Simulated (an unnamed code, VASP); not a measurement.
**NaBe2Se2: VASP beside the unnamed code**

```
CELL_PARAMETERS angstrom
3.67228 0.00000 0.00000
-1.83614 3.18028 0.00000
0.00000 0.00000 8.01116
ATOMIC_POSITIONS crystal
Na 0.00000 0.00000 0.50000
Be 0.33333 0.66667 0.14639
Be 0.33333 0.66667 0.85361
Se 0.66667 0.33333 0.22852
Se 0.66667 0.33333 0.77148
```

Alike in both runs: task relaxation of cell and atoms; functional BLYP; k mesh 6 × 6 × 3; occupations fermi-dirac, width 0.05 eV; no spin polarisation.

```csv
,VASP,unnamed code
version,VASP 6.6.1,unnamed code
potentials or method,"VASP PAW PBE potentials, release 64 (Na_pv, Be, Se)",unnamed-code PAW
plane-wave cutoff (eV),600,420
valence electrons in the cell,23,45
```

|  | VASP | unnamed code | unnamed code less VASP |
| --- | --- | --- | --- |
| gap on the k mesh at the Fermi level, each at its own relaxed structure (eV) | none | none | - |
| relaxed volume (Å³/atom) | 19.51 | 19.48 | -0.034 |
| relaxed length of the cell vector where the two differ most in proportion (Å) | 3.718 | 3.716 | -0.0023 |

VASP's potentials were made for PBE, not for BLYP. A gap of «none» marks a metal or a gap that the smearing closes. VASP's potentials hold 23 valence electrons a cell and the unnamed code's 45, so a difference there can come from the potentials and not from the codes.

Noted on the unnamed code's run: the plane-wave basis is chosen anew once the cell has moved, so the energies of steps on either side of that aren't comparable.

Time and hardware:

|  | VASP | unnamed code |
| --- | --- | --- |
| wall time | not given | 14 s |
| run on | 1 core | 2 threads |
| processor | Intel Xeon Platinum 8488C (Sapphire Rapids) | Arm Neoverse V1 |
| launch command | `mpirun -np 1 vasp_std > vasp.out` | `dft run input.yaml --threads 2 --pin off --max-ram 5632MiB --backend cpu --events-out ev --progress --plain --runs-dir out` |

Each time is that of a single run on a host shared with other jobs, which can slow it. The unnamed code's time covers its whole relaxation, of 6 steps. The unnamed code was a development build.
